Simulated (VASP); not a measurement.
The system is BeTe.

```
CELL_PARAMETERS angstrom
0.00000 2.77000 2.77000
2.77000 0.00000 2.77000
2.77000 2.77000 0.00000
ATOMIC_POSITIONS crystal
Be 0.00000 0.00000 0.00000
Te 0.25000 0.25000 0.25000
```

Base run:

- Program: VASP 6.6.1
- Functional: PBE
- Potentials or basis: VASP PAW PBE potentials, release 64 (Be, Te)
- Cutoff: 600 eV
- k mesh: 6 × 6 × 6
- Occupations: gaussian, width 0.02 eV
- Spin: no spin polarisation

Its results: band gap on the k mesh 1.85 eV (least direct gap 3.56 eV); pressure 4.5 GPa.

Problem. The run is repeated on the same cell with these changes: k mesh from 6 × 6 × 6 to 4 × 4 × 4. What comes out?

Solution. Band gap on the k mesh 1.84 eV (least direct gap 3.55 eV); pressure 5.0 GPa.

Caveats: some runs use coarse meshes; spin-orbit coupling is left out, which moves the levels of the heavy elements; the cell stands under pressure (at least some runs).

A k mesh can miss the band edges.

Of two timed runs behind this (PBE single point; inputs of 2 atoms), the shorter needed 4.1 s of wall time and the longer 5.7 s, on one MPI rank of Intel Xeon 6975P-C (Granite Rapids). Launch command: `mpirun -np 1 vasp_std > vasp.out`. The hosts were shared with other jobs, which can slow a run.
